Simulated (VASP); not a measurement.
A run of VASP 6.6.1 is set up as follows.

INCAR

```
SYSTEM = SiGe
PREC = Accurate
ENCUT = 410
EDIFF = 1E-6
ISMEAR = 0
SIGMA = 0.1
LREAL = .False.
LASPH = .True.
NELM = 120
ALGO = Normal
ISIF = 2
LWAVE = .False.
LCHARG = .False.
LDIPOL = .True.
IDIPOL = 3
DIPOL = 0.5 0.5 0.500
GGA = PE
IVDW = 12
NBANDS = 16
GGA_COMPAT = .False.
NELMDL = -8
```

Contents of KPOINTS:

```
regular mesh
0
Gamma
  12 12 1
  0 0 0
```

The input POSCAR:

```
SiGe
1.0
    3.7250000000      0.0000000000      0.0000000000
   -1.8625000000      3.2259446291      0.0000000000
    0.0000000000      0.0000000000     28.0000000000
Si Ge
1 1
Direct
    0.3333333333      0.6666666667      0.5076607143
    0.6666666667      0.3333333333      0.4923392857
```

Potentials or basis: VASP PAW PBE potentials, release 64 (Si, Ge_d).

The run is started by

```sh
$ cat potpaw_PBE.64/Si/POTCAR potpaw_PBE.64/Ge_d/POTCAR > POTCAR
$ mpirun -np 1 vasp_std > vasp.out
```

Task: Predict the band gap on the k mesh.

Result: 0.04 eV.

Task: What does it give for the dispersion energy per atom?

Result: -0.190 eV.

Task: Predict the largest force.

Result: 0.735 eV/Å.

Forces in eV/Å, atoms in the order of the input:
```
Si   0.000  0.000  0.735
Ge   0.000  0.000 -0.735
```

Caveat: semilocal functionals underestimate gaps, and a narrow one can read as zero.

The PBE+D3(BJ) single point behind this (2 atoms in its input) needed 3.1 min of wall time on one MPI rank of Intel Xeon (Emerald Rapids). The host was shared with other jobs, which can slow a run.
